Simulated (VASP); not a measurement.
# Mo in VASP: single point with PBE

Aim: the single point of Mo with PBE.

Everything below comes from runs of VASP 6.6.1. Logs are shortened: lines on timing, memory, paths and dates and some standing lists are left out, and cuts for length are marked.

### Step 1. The cell of the first run

The cell holds a slab with vacuum, 4 atoms: a = 3.249 Å, b = 3.249 Å, c = 25.717 Å, α = 90.00°, β = 90.00°, γ = 90.00°.

### Step 2. Single point, PBE

INCAR

```
ALGO = Normal ; DIPOL = 0.5 0.5 0.665
EDIFF = 1E-6 ; ENCUT = 400
GGA = PE ; GGA_COMPAT = F
IDIPOL = 3 ; ISIF = 2
ISMEAR = 1 ; LASPH = T
LCHARG = T ; LDIPOL = T
LELF = T ; LREAL = F
LVACPOTAV = T ; LVHAR = T
LWAVE = F ; NBANDS = 36
NELM = 120 ; NELMDL = -8
PREC = Accurate ; SIGMA = 0.1
```

KPOINTS

```
k-points
0
Gamma
  10 10 1
```

POSCAR

```
Mo
1.0
    3.2492474845      0.0000000000      0.0000000000
    0.0000000000      3.2492474845      0.0000000000
    0.0000000000      0.0000000000     25.7173274110
Mo
4
Direct
    0.0000000000      0.0000000000      0.5790151797
    0.5000000000      0.5000000000      0.6332539885
    1.0000000000      0.0000000000      0.6989485255
    0.5000000000      0.5000000000      0.7489029415
```

Potentials or basis: VASP PAW PBE potentials, release 64 (Mo_sv).

Started as:

```console
cat potpaw_PBE.64/Mo_sv/POTCAR > POTCAR
mpirun -np 1 vasp_std > vasp.out
```

OUTCAR:

```text
EDIFF = 1E-6
   ENCUT = 400
   GGA = PE
   ISIF = 2
   ISMEAR = 1
   LASPH = T
   LREAL = F
   NELM = 120
   NELMDL = -8
   PREC = Accurate

 ion  position               nearest neighbor table
   1  0.000  0.000  0.579-   2 2.69   2 2.69   2 2.69   2 2.69   3 3.08
   2  0.500  0.500  0.633-   1 2.69   1 2.69   1 2.69   1 2.69   3 2.85   3 2.85   3 2.85   3 2.85
                             4 2.97
   3  0.000  0.000  0.699-   4 2.63   4 2.63   4 2.63   4 2.63   2 2.85   2 2.85   2 2.85   2 2.85
                             1 3.08
   4  0.500  0.500  0.749-   3 2.63   3 2.63   3 2.63   3 2.63   2 2.97

  LATTYP: Found a simple tetragonal cell.
 ALAT       =     3.2492474845
 C/A-ratio  =     7.9148564502

  Lattice vectors:

 A1 = (   3.2492474845,   0.0000000000,   0.0000000000)
 A2 = (   0.0000000000,   3.2492474845,   0.0000000000)
 A3 = (   0.0000000000,   0.0000000000,  25.7173274110)

Analysis of symmetry for initial positions (statically):
=====================================================================
 Subroutine PRICEL returns:
 Original cell was already a primitive cell.

 Routine SETGRP: Setting up the symmetry group for a
 simple tetragonal supercell.

 Subroutine GETGRP returns: Found  8 space group operations
 (whereof  8 operations were pure point group operations)
 out of a pool of 16 trial point group operations.

The static configuration has the point symmetry C_4v.

Analysis of symmetry for dynamics (positions and initial velocities):
=====================================================================
 Subroutine PRICEL returns:
 Original cell was already a primitive cell.

 Routine SETGRP: Setting up the symmetry group for a
 simple tetragonal supercell.

 Subroutine GETGRP returns: Found  8 space group operations
 (whereof  8 operations were pure point group operations)
 out of a pool of 16 trial point group operations.

The dynamic configuration has the point symmetry C_4v.

 Subroutine INISYM returns: Found  8 space group operations
 (whereof  8 operations are pure point group operations),
 and found     1 'primitive' translations

----------------------------------------------------------------------------------------

                                     Primitive cell

  volume of cell :     271.5135

  direct lattice vectors                    reciprocal lattice vectors
     3.249247485  0.000000000  0.000000000     0.307763568  0.000000000  0.000000000
     0.000000000  3.249247485  0.000000000     0.000000000  0.307763568  0.000000000
     0.000000000  0.000000000 25.717327411     0.000000000  0.000000000  0.038884289

  length of vectors
     3.249247485  3.249247485 25.717327411     0.307763568  0.307763568  0.038884289

  position of ions in fractional coordinates (direct lattice)
     0.000000000  0.000000000  0.579015180
     0.500000000  0.500000000  0.633253989
     0.000000000  0.000000000  0.698948526
     0.500000000  0.500000000  0.748902941

  ion indices of the primitive-cell ions
   primitive index   ion index
                 1           1
                 2           2
                 3           3
                 4           4

----------------------------------------------------------------------------------------

 KPOINTS: k-points

Automatic generation of k-mesh.
 Grid dimensions read from file:
 generate k-points for:   10   10    1

 Generating k-lattice:

  Cartesian coordinates                     Fractional coordinates (reciprocal lattice)
     0.030776357  0.000000000  0.000000000     0.100000000  0.000000000  0.000000000
     0.000000000  0.030776357  0.000000000     0.000000000  0.100000000  0.000000000
     0.000000000  0.000000000  0.038884289     0.000000000  0.000000000  1.000000000

  Length of vectors
     0.030776357  0.030776357  0.038884289

  Shift w.r.t. Gamma in fractional coordinates (k-lattice)
     0.000000000  0.000000000  0.000000000

 Subroutine IBZKPT returns following result:
 ===========================================

 Found     21 irreducible k-points:

 Following reciprocal coordinates:
            Coordinates               Weight
  0.000000  0.000000  0.000000      1.000000
  0.100000  0.000000  0.000000      4.000000
  0.200000  0.000000  0.000000      4.000000
  0.300000  0.000000  0.000000      4.000000
  0.400000  0.000000  0.000000      4.000000
  0.500000  0.000000  0.000000      2.000000
[... 13 lines left out ...]
  0.500000  0.400000  0.000000      4.000000
  0.500000  0.500000  0.000000      1.000000
   k-points           NKPTS =     21   k-points in BZ     NKDIM =     21   number of bands    NBANDS=     36
   number of dos      NEDOS =    301   number of ions     NIONS =      4
   total plane-waves  NPLWV =  96768
   dimension x,y,z NGX =    24 NGY =   24 NGZ =  168
   dimension x,y,z NGXF=    48 NGYF=   48 NGZF=  336
   ions per type =               4
   NGX,Y,Z   is equivalent  to a cutoff of  12.28, 12.28, 10.86 a.u.
   NGXF,Y,Z  is equivalent  to a cutoff of  24.56, 24.56, 21.72 a.u.
 SYSTEM =  unknown system
   PREC   = accura    normal or accurate (medium, high low for compatibility)
   ISTART =      0    job   : 0-new  1-cont  2-samecut
   ICHARG =      2    charge: 1-file 2-atom 10-const
   ISPIN  =      1    spin polarized calculation?
   LNONCOLLINEAR =      F non collinear calculations
   LSORBIT =      F    spin-orbit coupling
   LASPH  =      T    aspherical Exc in radial PAW
   ENCUT  =  400.0 eV  29.40 Ry    5.42 a.u.   5.30  5.30 41.94*2*pi/ulx,y,z
   NELM   =    120;   NELMIN=  2; NELMDL= -8     # of ELM steps
   EDIFF  = 0.1E-05   stopping-criterion for ELM
   LREAL  =      F    real-space projection
   EDIFFG = 0.1E-04   stopping-criterion for IOM
   NSW    =      0    number of steps for IOM
   IBRION =     -1    ionic relax: 0-MD 1-quasi-New 2-CG
   NFREE  =      0    steps in history (QN), initial steepest desc. (CG)
   ISIF   =      2    stress and relaxation
   ISYM   =      2    0-nonsym 1-usesym 2-fastsym
   POTIM  = 0.5000    time-step for ionic-motion
   TEBEG  =    0.0;   TEEND  =   0.0 temperature during run
   PSTRESS=    0.0 pullay stress
   NELECT =      56.0000    total number of electrons
   NUPDOWN=      -1.0000    fix difference up-down
   EMIN   =  10.00;   EMAX   =-10.00  energy-range for DOS
   EFERMI =   0.00;   METHOD = LEGACY
   ISMEAR =     1;   SIGMA  =   0.10  broadening in eV -4-tet -1-fermi 0-gaus
   EFERMI_NEDOS =   21; number of points for ismear=-14 and -15
   IALGO  =     38    algorithm
   IMIX   =      4    mixing-type and parameters
     AMIX     =   0.40;   BMIX     =  1.00
     AMIX_MAG =   1.60;   BMIX_MAG =  1.00
  volume/ion in A,a.u.               =      67.88       458.07
  Fermi-wavevector in a.u.,A,eV,Ry     =   0.967254  1.827844 12.729333  0.935580
  Thomas-Fermi vector in A             =   2.097124
   LORBIT       =      0    0 simple, 1 ext, 2 COOP (PROOUT), +10 PAW based schemes
   GGA     = PE    functional components
   LHFCALC =     F    Hartree Fock is set to
   AEXX    =    0.0000 exact exchange contribution
   IVDW    =     0    specifies the selected vdW correction
   LEPSILON=     F    determine dielectric tensor
   LRPA    =     F    only Hartree local field effects (RPA)
 non-spin polarized calculation
 Methfessel and Paxton  Order N= 1 SIGMA  =   0.10
  energy-cutoff  :      400.00
  volume of cell :      271.51
 maximum number of plane-waves:      4983
 NGX is ok and might be reduce to    24

 dipolmoment           0.000000      0.000000     -0.000043 electrons x Angstroem

 number of electron      55.9999993 magnetization

 dipolmoment           0.000000      0.000000      0.006331 electrons x Angstroem

 Free energy of the ion-electron system (eV)
  ---------------------------------------------------
  ext. energy  EPLUGINS =         0.00000000
  ---------------------------------------------------
  free energy    TOTEN  =       -39.46212008 eV

  energy without entropy =      -39.46024637  energy(sigma->0) =      -39.46149551

 E-fermi :  -0.0579     XC(G=0):  -4.0193

 val. band max:       -0.0672964870   @ k =   0.0000   0.0000   0.0000
 cond. band min:      -0.0506211878   @ k =   0.5000   0.1000   0.0000
 fundamental gap:      0.0166752992
 Fermi energy:        -0.0578501882

 k-point     1 :       0.0000    0.0000    0.0000
  band No.  band energies     occupation
      1     -60.9770      2.00000
      2     -60.8531      2.00000
      3     -60.5659      2.00000
      4     -60.4702      2.00000
      5     -35.2144      2.00000
      6     -35.2144      2.00000
[... 28 lines left out ...]
     35       1.9775      0.00000
     36       2.5573      0.00000

 k-point     2 :       0.1000    0.0000    0.0000
  band No.  band energies     occupation
      1     -60.9681      2.00000
      2     -60.8485      2.00000
      3     -60.5695      2.00000
      4     -60.4753      2.00000
      5     -35.2577      2.00000
      6     -35.1935      2.00000
[... 28 lines left out ...]
     35       1.9104     -0.00000
     36       2.1435      0.00000

 k-point     3 :       0.2000    0.0000    0.0000
  band No.  band energies     occupation
      1     -60.9432      2.00000
      2     -60.8366      2.00000
      3     -60.5798      2.00000
      4     -60.4896      2.00000
      5     -35.3379      2.00000
      6     -35.2828      2.00000
[... 28 lines left out ...]
     35       2.0962      0.00000
     36       2.1205      0.00000

 k-point     4 :       0.3000    0.0000    0.0000
  band No.  band energies     occupation
      1     -60.9072      2.00000
      2     -60.8232      2.00000
      3     -60.5943      2.00000
      4     -60.5091      2.00000
      5     -35.4157      2.00000
      6     -35.3798      2.00000
[... 28 lines left out ...]
     35       2.0441      0.00000
     36       2.3170      0.00000

 k-point     5 :       0.4000    0.0000    0.0000
  band No.  band energies     occupation
      1     -60.8689      2.00000
      2     -60.8177      2.00000
      3     -60.6076      2.00000
      4     -60.5272      2.00000
      5     -35.4707      2.00000
      6     -35.4438      2.00000
[... 538 lines left out ...]
 k-point    19 :       0.4000    0.4000    0.0000
  band No.  band energies     occupation
      1     -60.8375      2.00000
      2     -60.8094      2.00000
      3     -60.6013      2.00000
      4     -60.5223      2.00000
      5     -35.5168      2.00000
      6     -35.4711      2.00000
[... 28 lines left out ...]
     35       2.1638      0.00000
     36       2.4661      0.00000

 k-point    20 :       0.5000    0.4000    0.0000
  band No.  band energies     occupation
      1     -60.8334      2.00000
      2     -60.8092      2.00000
      3     -60.6006      2.00000
      4     -60.5218      2.00000
      5     -35.5242      2.00000
      6     -35.5172      2.00000
[... 28 lines left out ...]
     35       2.4497      0.00000
     36       2.4725      0.00000

 k-point    21 :       0.5000    0.5000    0.0000
  band No.  band energies     occupation
      1     -60.8320      2.00000
      2     -60.8078      2.00000
      3     -60.5993      2.00000
      4     -60.5205      2.00000
      5     -35.5480      2.00000
      6     -35.5480      2.00000
[... 28 lines left out ...]
     35       2.5269      0.00000
     36       2.5381      0.00000

------------------------ aborting loop because EDIFF is reached ----------------------------------------

  FORCE on cell =-STRESS in cart. coord.  units (eV):
  Direction    XX          YY          ZZ          XY          YZ          ZX
  --------------------------------------------------------------------------------------
  -------------------------------------------------------------------------------------
  Total       -7.7580251     -7.7580251     -2.2795822      0.0000000     -0.0000000      0.0000000
  in kB      -45.7794264    -45.7794264    -13.4516148      0.0000000     -0.0000000      0.0000000
  external PRESSURE =     -35.0034892 kB  Pullay stress =       0.0000000 kB

 VOLUME and BASIS-vectors are now :
 -----------------------------------------------------------------------------
  energy-cutoff  :      400.00
  volume of cell :      271.51
      direct lattice vectors                 reciprocal lattice vectors
     3.249247485  0.000000000  0.000000000     0.307763568  0.000000000  0.000000000
     0.000000000  3.249247485  0.000000000     0.000000000  0.307763568  0.000000000
     0.000000000  0.000000000 25.717327411     0.000000000  0.000000000  0.038884289

 POSITION                                       TOTAL-FORCE (eV/Angst)
 -----------------------------------------------------------------------------------
      0.00000      0.00000     14.89072         0.000000     -0.000000      1.179204
      1.62462      1.62462     16.28560         0.000000      0.000000     -1.102945
      0.00000      0.00000     17.97509        -0.000000     -0.000000      0.001364
      1.62462      1.62462     19.25978         0.000000      0.000000     -0.077622
 -----------------------------------------------------------------------------------
    total drift:                                0.000000     -0.000000      0.001433

  FREE ENERGIE OF THE ION-ELECTRON SYSTEM (eV)
  ---------------------------------------------------
  free  energy   TOTEN  =       -39.4621200772 eV

  energy  without entropy=      -39.4602463706  energy(sigma->0) =      -39.46149551

 vacuum level on the upper side and lower side of the slab         3.838         3.730
```

It took 4.8 min on 1 thread of Intel Xeon 8481C, shared host; peak memory 0.34 GiB.

What came out:

| Property | Result |
| --- | --- |
| Free energy | -39.4621 eV |
| Largest force | 1.179 eV/Å |
| Band gap on the k mesh | zero (bands 28 and 29 overlap by 1.41 eV) |

Forces on the atoms (eV/Å):
```
Mo   0.000  0.000  1.179
Mo   0.000  0.000 -1.103
Mo   0.000  0.000  0.001
Mo   0.000  0.000 -0.078
```

Levels at points of the mesh, in eV from the Fermi level:
```
           k point  band 25  band 26  band 27  band 28  band 29  band 30  band 31  band 32
(0.00, 0.00, 0.00)    -0.76    -0.28    -0.28    -0.18    -0.07    -0.01     0.18     0.68
(0.50, 0.00, 0.00)    -1.03    -0.96    -0.07    -0.04     1.03     1.28     1.65     1.83
(0.50, 0.50, 0.00)    -1.07    -1.07     1.15     1.28     1.28     1.31     1.93     2.18
```
